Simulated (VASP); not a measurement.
Write the native input for VASP 6.6.1 that does the following.

* Task: single point
* Functional: PBEsol
* Potentials or basis: VASP PAW PBE potentials, release 64 (Ga_d, Sb)
* Cutoff: 500 eV
* k mesh: 12 × 12 × 12
* Occupations: gaussian, width 0.1 eV
* Spin: no spin polarisation
* Dipole correction: no
* Further INCAR settings: ALGO = Normal; EDIFF = 1e-06; NBANDS = 16

The structure of GaSb lies in POSCAR:

```
GaSb
1.0
   -0.0254639203      3.0378456959      3.0378456959
    3.0378456959     -0.0254639203      3.0378456959
    3.0378456959      3.0378456959     -0.0254639203
Ga Sb
1 1
Direct
   -0.0006341370     -0.0006341370     -0.0006341370
    0.2506341370      0.2506341370      0.2506341370
```

This cell differs from its parent crystal: strained cell.

One way to write it, as run:

INCAR

```
PREC     = Accurate       # precision mode
ENCUT    = 500            # plane-wave cutoff, eV
EDIFF    = 1E-6           # SCF threshold, eV
ISMEAR   = 0              # smearing method
SIGMA    = 0.1            # smearing width, eV
LREAL    = F              # projectors in reciprocal space
LASPH    = T              # aspherical terms in the spheres
NELM     = 120            # most SCF steps
ALGO     = Normal         # electronic algorithm
ISIF     = 2              # what is computed and relaxed
LWAVE    = F              # write WAVECAR
LCHARG   = F              # write CHGCAR
GGA      = PS             # functional
NBANDS   = 16             # bands
GGA_COMPAT= F
```

KPOINTS

```
Automatic mesh
0
Gamma
  12 12 12
```

Potentials or basis: VASP PAW PBE potentials, release 64 (Ga_d, Sb).

Command:

```console
$ cat potpaw_PBE.64/Ga_d/POTCAR potpaw_PBE.64/Sb/POTCAR > POTCAR
$ mpirun -np 1 vasp_std > vasp.out
```

It gave:

```json
{
 "Pressure": "0.4 GPa",
 "Band gap on the k mesh": "0.07 eV"
}
```

Caveat: the cell differs from its parent crystal (strained cell); semilocal functionals underestimate gaps, and a narrow one can read as zero; the PAW data sets were made with another functional, which shifts forces and pressure a little; spin-orbit coupling is left out, which moves the levels of the heavy elements.

Run time: 75 s on 1 thread of Intel(R) Xeon(R) Processor (Emerald Rapids) (shared host), peak memory 0.3 GiB.
